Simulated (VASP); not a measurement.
# ScAl2 (Fd-3m) in VASP: notebook, part 2 of 3

VASP 6.6.1.

### 3 Single point, PBEsol

Contents of INCAR:

```
  PREC = Accurate
  ENCUT = 520
  EDIFF = 1E-7
  ISMEAR = 1
  SIGMA = 0.3
  LREAL = False
  LASPH = True
  NELM = 100
  ALGO = Normal
  ISIF = 2
  LWAVE = False
  LCHARG = False
  GGA = PS
  NBANDS = 26
```

Contents of KPOINTS:

```
Automatic mesh
0
Gamma
  8 8 8
```

Contents of POSCAR:

```
ScAl2
1.0
    0.0000000000      3.7776526849      3.7776526849
    3.7776526849      0.0000000000      3.7776526849
    3.7776526849      3.7776526849      0.0000000000
Sc Al
2 4
Direct
    0.5000000000      0.5000000000      0.5000000000
    0.7500000000      0.7500000000      0.7500000000
    0.1250000000      0.1250000000      0.1250000000
    0.6250000000      0.1250000000      0.1250000000
    0.1250000000      0.6250000000      0.1250000000
    0.1250000000      0.1250000000      0.6250000000
```

Potentials or basis: VASP PAW PBE potentials, release 64 (Sc_sv, Al).

Run with:

```bash
$ cat potpaw_PBE.64/Sc_sv/POTCAR potpaw_PBE.64/Al/POTCAR > POTCAR
$ mpirun -np 1 vasp_std > vasp.out
```

OUTCAR:

```text
PREC = Accurate
   ENCUT = 520
   EDIFF = 1E-7
   ISMEAR = 1
   LREAL = False
   LASPH = True
   NELM = 100
   ISIF = 2
   GGA = PS

 ion  position               nearest neighbor table
   1  0.500  0.500  0.500-   5 3.13   4 3.13   3 3.13   3 3.13   3 3.13   6 3.13   6 3.13   4 3.13
                             5 3.13   4 3.13   5 3.13   6 3.13   2 3.27   2 3.27   2 3.27   2 3.27
   2  0.750  0.750  0.750-   3 3.13   4 3.13   5 3.13   4 3.13   4 3.13   5 3.13   3 3.13   5 3.13
                             6 3.13   3 3.13   6 3.13   6 3.13   1 3.27   1 3.27   1 3.27   1 3.27
   3  0.125  0.125  0.125-   4 2.67   5 2.67   6 2.67   6 2.67   5 2.67   4 2.67   1 3.13   2 3.13
                             1 3.13   2 3.13   1 3.13   2 3.13
   4  0.625  0.125  0.125-   3 2.67   6 2.67   5 2.67   3 2.67   5 2.67   6 2.67   2 3.13   1 3.13
                             2 3.13   1 3.13   1 3.13   2 3.13
   5  0.125  0.625  0.125-   3 2.67   6 2.67   3 2.67   4 2.67   6 2.67   4 2.67   1 3.13   2 3.13
                             2 3.13   1 3.13   1 3.13   2 3.13
   6  0.125  0.125  0.625-   3 2.67   3 2.67   4 2.67   5 2.67   5 2.67   4 2.67   1 3.13   2 3.13
                             1 3.13   2 3.13   1 3.13   2 3.13

  LATTYP: Found a face centered cubic cell.
 ALAT       =     7.5553053698

  Lattice vectors:

 A1 = (   0.0000000000,   3.7776526849,   3.7776526849)
 A2 = (   3.7776526849,   0.0000000000,   3.7776526849)
 A3 = (   3.7776526849,   3.7776526849,   0.0000000000)

Analysis of symmetry for initial positions (statically):
=====================================================================
 Subroutine PRICEL returns:
 Original cell was already a primitive cell.

 Routine SETGRP: Setting up the symmetry group for a
 face centered cubic supercell.

 Subroutine GETGRP returns: Found 48 space group operations
 (whereof 24 operations were pure point group operations)
 out of a pool of 48 trial point group operations.

The static configuration has the point symmetry T_d .
 The point group associated with its full space group is O_h .

Analysis of symmetry for dynamics (positions and initial velocities):
=====================================================================
 Subroutine PRICEL returns:
 Original cell was already a primitive cell.

 Routine SETGRP: Setting up the symmetry group for a
 face centered cubic supercell.

 Subroutine GETGRP returns: Found 48 space group operations
 (whereof 24 operations were pure point group operations)
 out of a pool of 48 trial point group operations.

The dynamic configuration has the point symmetry T_d .
 The point group associated with its full space group is O_h .

 Subroutine INISYM returns: Found 48 space group operations
 (whereof 24 operations are pure point group operations),
 and found     1 'primitive' translations

----------------------------------------------------------------------------------------

                                     Primitive cell

  volume of cell :     107.8192

  direct lattice vectors                    reciprocal lattice vectors
     0.000000000  3.777652685  3.777652685    -0.132357324  0.132357324  0.132357324
     3.777652685  0.000000000  3.777652685     0.132357324 -0.132357324  0.132357324
     3.777652685  3.777652685  0.000000000     0.132357324  0.132357324 -0.132357324

  length of vectors
     5.342407661  5.342407661  5.342407661     0.229249610  0.229249610  0.229249610

  position of ions in fractional coordinates (direct lattice)
     0.500000000  0.500000000  0.500000000
[... 66 lines left out ...]
 -0.375000  0.250000  0.125000     24.000000
 [... further k-points ...]
   k-points           NKPTS =     29   k-points in BZ     NKDIM =     29   number of bands    NBANDS=     26
   number of dos      NEDOS =    301   number of ions     NIONS =      6
   total plane-waves  NPLWV =  64000
   dimension x,y,z NGX =    40 NGY =   40 NGZ =   40
   dimension x,y,z NGXF=    80 NGYF=   80 NGZF=   80
   ions per type =               2   4
   NGX,Y,Z   is equivalent  to a cutoff of  12.45, 12.45, 12.45 a.u.
   NGXF,Y,Z  is equivalent  to a cutoff of  24.89, 24.89, 24.89 a.u.
 SYSTEM =  unknown system
   PREC   = accura    normal or accurate (medium, high low for compatibility)
   ISTART =      0    job   : 0-new  1-cont  2-samecut
   ICHARG =      2    charge: 1-file 2-atom 10-const
   ISPIN  =      1    spin polarized calculation?
   LNONCOLLINEAR =      F non collinear calculations
   LSORBIT =      F    spin-orbit coupling
   LASPH  =      T    aspherical Exc in radial PAW
   ENCUT  =  520.0 eV  38.22 Ry    6.18 a.u.   9.93  9.93  9.93*2*pi/ulx,y,z
   NELM   =    100;   NELMIN=  2; NELMDL= -5     # of ELM steps
   EDIFF  = 0.1E-06   stopping-criterion for ELM
   LREAL  =      F    real-space projection
   EDIFFG = 0.1E-05   stopping-criterion for IOM
   NSW    =      0    number of steps for IOM
   IBRION =     -1    ionic relax: 0-MD 1-quasi-New 2-CG
   NFREE  =      0    steps in history (QN), initial steepest desc. (CG)
   ISIF   =      2    stress and relaxation
   ISYM   =      2    0-nonsym 1-usesym 2-fastsym
   POTIM  = 0.5000    time-step for ionic-motion
   TEBEG  =    0.0;   TEEND  =   0.0 temperature during run
   PSTRESS=    0.0 pullay stress
   NELECT =      34.0000    total number of electrons
   NUPDOWN=      -1.0000    fix difference up-down
   EMIN   =  10.00;   EMAX   =-10.00  energy-range for DOS
   EFERMI =   0.00;   METHOD = LEGACY
   ISMEAR =     1;   SIGMA  =   0.30  broadening in eV -4-tet -1-fermi 0-gaus
   EFERMI_NEDOS =   21; number of points for ismear=-14 and -15
   IALGO  =     38    algorithm
   IMIX   =      4    mixing-type and parameters
     AMIX     =   0.40;   BMIX     =  1.00
     AMIX_MAG =   1.60;   BMIX_MAG =  1.00
  volume/ion in A,a.u.               =      17.97       121.27
  Fermi-wavevector in a.u.,A,eV,Ry     =   1.114301  2.105723 16.893895  1.241666
  Thomas-Fermi vector in A             =   2.250894
   LORBIT       =      0    0 simple, 1 ext, 2 COOP (PROOUT), +10 PAW based schemes
   GGA     = PS    functional components
   LHFCALC =     F    Hartree Fock is set to
   AEXX    =    0.0000 exact exchange contribution
   IVDW    =     0    specifies the selected vdW correction
   LEPSILON=     F    determine dielectric tensor
   LRPA    =     F    only Hartree local field effects (RPA)
 non-spin polarized calculation
 Methfessel and Paxton  Order N= 1 SIGMA  =   0.30
  energy-cutoff  :      520.00
  volume of cell :      107.82
 maximum number of plane-waves:      2936
   NGX = 19   NGY = 19   NGZ = 19

 number of electron      33.9999997 magnetization

 Free energy of the ion-electron system (eV)
  ---------------------------------------------------
  ext. energy  EPLUGINS =         0.00000000
  ---------------------------------------------------
  free energy    TOTEN  =       -32.50897752 eV

  energy without entropy =      -32.49039944  energy(sigma->0) =      -32.50278483

 E-fermi :   6.4422     XC(G=0): -10.4057

 val. band max:        6.3838796408   @ k =   0.5000   0.3750   0.1250
 cond. band min:       6.4454261331   @ k =   0.3750   0.1250   0.0000
 fundamental gap:      0.0615464923
 Fermi energy:         6.4421812815

 k-point     1 :       0.0000    0.0000    0.0000
  band No.  band energies     occupation
      1     -42.6843      2.00000
      2     -42.6441      2.00000
      3     -21.4590      2.00000
      4     -21.4590      2.00000
      5     -21.4590      2.00000
      6     -21.3498      2.00000
[... 685 lines left out ...]
     25       9.5539     -0.00000
     26       9.9377     -0.00000

 [... further k-points ...]

------------------------ aborting loop because EDIFF is reached ----------------------------------------

  FORCE on cell =-STRESS in cart. coord.  units (eV):
  Direction    XX          YY          ZZ          XY          YZ          ZX
  --------------------------------------------------------------------------------------
  -------------------------------------------------------------------------------------
  Total       -0.6114472     -0.6114472     -0.6114472     -0.0000000      0.0000000      0.0000000
  in kB       -9.0860150     -9.0860150     -9.0860150     -0.0000000      0.0000000      0.0000000
  external PRESSURE =      -9.0860150 kB  Pullay stress =       0.0000000 kB

 VOLUME and BASIS-vectors are now :
 -----------------------------------------------------------------------------
  energy-cutoff  :      520.00
  volume of cell :      107.82
      direct lattice vectors                 reciprocal lattice vectors
     0.000000000  3.777652685  3.777652685    -0.132357324  0.132357324  0.132357324
     3.777652685  0.000000000  3.777652685     0.132357324 -0.132357324  0.132357324
     3.777652685  3.777652685  0.000000000     0.132357324  0.132357324 -0.132357324

 POSITION                                       TOTAL-FORCE (eV/Angst)
 -----------------------------------------------------------------------------------
      3.77765      3.77765      3.77765        -0.000000      0.000000     -0.000000
      5.66648      5.66648      5.66648         0.000000     -0.000000      0.000000
      0.94441      0.94441      0.94441        -0.000000     -0.000000      0.000000
      0.94441      2.83324      2.83324        -0.000000     -0.000000      0.000000
      2.83324      0.94441      2.83324        -0.000000     -0.000000      0.000000
      2.83324      2.83324      0.94441        -0.000000     -0.000000      0.000000
 -----------------------------------------------------------------------------------
    total drift:                               -0.000000     -0.000000      0.000000

  FREE ENERGIE OF THE ION-ELECTRON SYSTEM (eV)
  ---------------------------------------------------
  free  energy   TOTEN  =       -32.5089775188 eV

  energy  without entropy=      -32.4903994387  energy(sigma->0) =      -32.50278483
```

It took 37 s on 1 thread of Intel Xeon 6975P-C (Granite Rapids), shared host; peak memory 0.27 GiB.

Results:

- Free energy: -32.5090 eV
- Pressure: -0.9 GPa
- Band gap on the k mesh: zero (bands 17 and 18 overlap by 2.36 eV)

Caveat: the PAW data sets were made with another functional, which shifts forces and pressure a little.

### 4 Single point, PBEsol

Contents of INCAR:

```
SYSTEM = ScAl2
PREC = Accurate
ENCUT = 520
EDIFF = 1E-6
ISMEAR = 1
SIGMA = 0.01
LREAL = .FALSE.
LASPH = .TRUE.
NELM = 100
ALGO = Normal
ISIF = 2
LWAVE = .FALSE.
LCHARG = .TRUE.
GGA = PS
LELF = .TRUE.
LVHAR = .TRUE.
NBANDS = 26
```

Contents of KPOINTS:

```
regular mesh
0
G
  8 8 8
  0 0 0
```

POSCAR is that of step 3.

Potentials or basis: VASP PAW PBE potentials, release 64 (Sc_sv, Al).

Run with:

```bash
$ cat potpaw_PBE.64/Sc_sv/POTCAR potpaw_PBE.64/Al/POTCAR > POTCAR
$ mpirun -np 1 vasp_std > vasp.out
```

OUTCAR:

```text
SYSTEM = ScAl2
   PREC = Accurate
   ENCUT = 520
   EDIFF = 1E-6
   ISMEAR = 1
   LREAL = .FALSE.
   LASPH = .TRUE.
   NELM = 100
   ISIF = 2
   GGA = PS

 ion  position               nearest neighbor table
   1  0.500  0.500  0.500-   5 3.13   4 3.13   3 3.13   3 3.13   3 3.13   6 3.13   6 3.13   4 3.13
                             5 3.13   4 3.13   5 3.13   6 3.13   2 3.27   2 3.27   2 3.27   2 3.27
   2  0.750  0.750  0.750-   3 3.13   4 3.13   5 3.13   4 3.13   4 3.13   5 3.13   3 3.13   5 3.13
                             6 3.13   3 3.13   6 3.13   6 3.13   1 3.27   1 3.27   1 3.27   1 3.27
   3  0.125  0.125  0.125-   4 2.67   5 2.67   6 2.67   6 2.67   5 2.67   4 2.67   1 3.13   2 3.13
                             1 3.13   2 3.13   1 3.13   2 3.13
   4  0.625  0.125  0.125-   3 2.67   6 2.67   5 2.67   3 2.67   5 2.67   6 2.67   2 3.13   1 3.13
                             2 3.13   1 3.13   1 3.13   2 3.13
   5  0.125  0.625  0.125-   3 2.67   6 2.67   3 2.67   4 2.67   6 2.67   4 2.67   1 3.13   2 3.13
                             2 3.13   1 3.13   1 3.13   2 3.13
   6  0.125  0.125  0.625-   3 2.67   3 2.67   4 2.67   5 2.67   5 2.67   4 2.67   1 3.13   2 3.13
                             1 3.13   2 3.13   1 3.13   2 3.13

  LATTYP: Found a face centered cubic cell.
 ALAT       =     7.5553053698

[... 197 lines left out ...]
 k-point     1 :       0.0000    0.0000    0.0000
  band No.  band energies     occupation
      1     -42.6895      2.00000
      2     -42.6493      2.00000
      3     -21.4642      2.00000
      4     -21.4642      2.00000
      5     -21.4642      2.00000
      6     -21.3550      2.00000
[... 685 lines left out ...]
     25       9.5524      0.00000
     26       9.9361      0.00000

 [... further k-points ...]

------------------------ aborting loop because EDIFF is reached ----------------------------------------

  FORCE on cell =-STRESS in cart. coord.  units (eV):
  Direction    XX          YY          ZZ          XY          YZ          ZX
  --------------------------------------------------------------------------------------
  -------------------------------------------------------------------------------------
  Total       -0.6244756     -0.6244756     -0.6244756     -0.0000000      0.0000000      0.0000000
  in kB       -9.2796154     -9.2796154     -9.2796154     -0.0000000      0.0000000      0.0000000
  external PRESSURE =      -9.2796154 kB  Pullay stress =       0.0000000 kB

 VOLUME and BASIS-vectors are now :
 -----------------------------------------------------------------------------
  energy-cutoff  :      520.00
  volume of cell :      107.82
      direct lattice vectors                 reciprocal lattice vectors
     0.000000000  3.777652685  3.777652685    -0.132357324  0.132357324  0.132357324
     3.777652685  0.000000000  3.777652685     0.132357324 -0.132357324  0.132357324
     3.777652685  3.777652685  0.000000000     0.132357324  0.132357324 -0.132357324

 POSITION                                       TOTAL-FORCE (eV/Angst)
 -----------------------------------------------------------------------------------
      3.77765      3.77765      3.77765         0.000000      0.000000      0.000000
      5.66648      5.66648      5.66648        -0.000000     -0.000000     -0.000000
      0.94441      0.94441      0.94441        -0.000000      0.000000     -0.000000
      0.94441      2.83324      2.83324        -0.000000      0.000000     -0.000000
      2.83324      0.94441      2.83324        -0.000000      0.000000      0.000000
      2.83324      2.83324      0.94441        -0.000000      0.000000     -0.000000
 -----------------------------------------------------------------------------------
    total drift:                               -0.000000     -0.000000      0.000000

  FREE ENERGIE OF THE ION-ELECTRON SYSTEM (eV)
  ---------------------------------------------------
  free  energy   TOTEN  =       -32.4955593023 eV

  energy  without entropy=      -32.4952759399  energy(sigma->0) =      -32.49546485
```

OSZICAR:

```text
N       E                     dE             d eps       ncg     rms          rms(c)
DAV:   1     0.391635560172E+03    0.39164E+03   -0.14587E+04  1524   0.123E+03
DAV:   2    -0.167704922309E+01   -0.39331E+03   -0.38362E+03  2012   0.465E+02
DAV:   3    -0.348341474842E+02   -0.33157E+02   -0.31674E+02  2458   0.141E+02
DAV:   4    -0.359848269603E+02   -0.11507E+01   -0.11323E+01  2488   0.231E+01
DAV:   5    -0.360065278933E+02   -0.21701E-01   -0.21682E-01  2416   0.340E+00    0.104E+01
DAV:   6    -0.326096428647E+02    0.33969E+01   -0.15611E+01  2466   0.288E+01    0.325E+00
DAV:   7    -0.325526277041E+02    0.57015E-01   -0.70760E-01  2472   0.637E+00    0.200E+00
DAV:   8    -0.324977330123E+02    0.54895E-01   -0.10208E-01  2324   0.259E+00    0.435E-01
DAV:   9    -0.324959231954E+02    0.18098E-02   -0.15596E-02  2380   0.124E+00    0.191E-01
DAV:  10    -0.324955624364E+02    0.36076E-03   -0.12465E-03  2630   0.297E-01    0.574E-02
DAV:  11    -0.324955686732E+02   -0.62368E-05   -0.64507E-05  2518   0.595E-02    0.286E-02
DAV:  12    -0.324955592536E+02    0.94196E-05   -0.38596E-05  2294   0.640E-02    0.350E-03
DAV:  13    -0.324955593023E+02   -0.48736E-07   -0.82021E-07  1352   0.710E-03
   1 F= -.32495559E+02 E0= -.32495465E+02  d E =-.283362E-03
```

Run time: 34 s. Hardware: 1 thread of Intel Xeon 6975P-C (Granite Rapids), shared host; peak memory 0.27 GiB.

Results:

| Quantity | Value |
| --- | --- |
| Free energy | -32.4956 eV |
| Pressure | -0.9 GPa |
| Band gap on the k mesh | zero (bands 17 and 18 overlap by 2.36 eV) |

Levels at points of the mesh, in eV from the Fermi level:
```tsv
k point	band 13	band 14	band 15	band 16	band 17	band 18	band 19	band 20	band 21	band 22
(0.00, 0.00, 0.00)	-2.52	-2.42	-2.42	-2.42	-1.70	-1.70	0.33	2.11	2.11	2.11
(0.50, 0.00, 0.00)	-3.62	-1.86	-1.86	-0.36	-0.14	-0.14	1.66	1.66	1.94	2.59
(0.50, 0.50, 0.00)	-3.55	-3.55	0.25	0.25	0.66	0.66	0.82	0.82	1.05	1.05
```

Caveat: the PAW data sets were made with another functional, which shifts forces and pressure a little.

### 5 Single point, PBEsol

Contents of INCAR:

```
PREC = Accurate ; ENCUT = 520
EDIFF = 1E-7 ; ISMEAR = 1
SIGMA = 0.02 ; LREAL = False
LASPH = True ; NELM = 80
ALGO = Normal ; ISIF = 2
LWAVE = False ; LCHARG = False
GGA = PS ; NBANDS = 26
```

Contents of KPOINTS:

```
regular mesh
0
Gamma
  8 8 8
```

POSCAR is that of step 4.

Run with:

```bash
$ cat potpaw_PBE.64/Sc_sv/POTCAR potpaw_PBE.64/Al/POTCAR > POTCAR
$ mpirun -np 1 vasp_std > vasp.out
```

Run time: 39 s. Hardware: 1 thread of Intel Xeon 6975P-C (Granite Rapids), shared host; peak memory 0.27 GiB.

The run converged. Its results:

```
Free energy            : -32.4959 eV
Pressure               : -0.9 GPa
Band gap on the k mesh : zero (bands 17 and 18 overlap by 2.36 eV)
```

Levels at points of the mesh, in eV from the Fermi level:
| k point | band 15 | band 16 | band 17 | band 18 | band 19 | band 20 |
| --- | --- | --- | --- | --- | --- | --- |
| (0.00, 0.00, 0.00) | -2.42 | -2.42 | -1.70 | -1.70 | 0.33 | 2.11 |
| (0.50, 0.00, 0.00) | -1.86 | -0.36 | -0.14 | -0.14 | 1.66 | 1.66 |
| (0.50, 0.50, 0.00) | 0.26 | 0.26 | 0.66 | 0.66 | 0.82 | 0.82 |

Caveat: the PAW data sets were made with another functional, which shifts forces and pressure a little.

(Continued in part 3 of 3.)

The gap in the log of VASP goes by the Fermi energy; the results here count the filled bands.